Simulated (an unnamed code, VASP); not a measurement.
**MoS2 in VASP and in the unnamed code**

```
S Mo
1.0
     3.16100    0.00000    0.00000
    -1.58050    2.73751    0.00000
     0.00000    0.00000   29.15977
S Mo
4 2
Direct
  0.33333 0.66667 0.34294
  0.33333 0.66667 0.44624
  0.66667 0.33333 0.55376
  0.66667 0.33333 0.65706
  0.66667 0.33333 0.39459
  0.33333 0.66667 0.60541
```

Alike in both runs: task relaxation of the atoms; functional PBE; dispersion D3(BJ); k mesh 9 × 9 × 1; occupations gaussian, width 0.05 eV; collinear spin.

```csv
,VASP,unnamed code
version,VASP 6.6.1,unnamed code
potentials or method,"VASP PAW PBE potentials, release 64 (S, Mo_sv)","scalar-relativistic, plane waves, PAW"
plane-wave cutoff (eV),520,420
valence electrons in the cell,52,52
```

VASP gave:

- gap on the k mesh at the Fermi level, each at its own relaxed structure (eV): 1.30
- net moment per atom (μB): 0.00

Q: Estimate the unnamed code's values.

A: gap on the k mesh at the Fermi level, each at its own relaxed structure (eV): 1.21; net moment per atom (μB): 0.00.

The unnamed code's warnings: seeded moment not kept.

Cost of the runs:

- unnamed code: 29 s of wall time on 2 threads of an AMD EPYC 9R45 (Zen 5), started by `dft run input.yaml --threads 2 --pin off --max-ram 4423MiB --backend cpu --events-out ev --progress --plain --runs-dir out`.

Each run was timed once on a host shared with other jobs, which can slow it. The unnamed code's time covers its whole relaxation, of 7 steps. The unnamed code was a development build. These times show the scale of the cost.
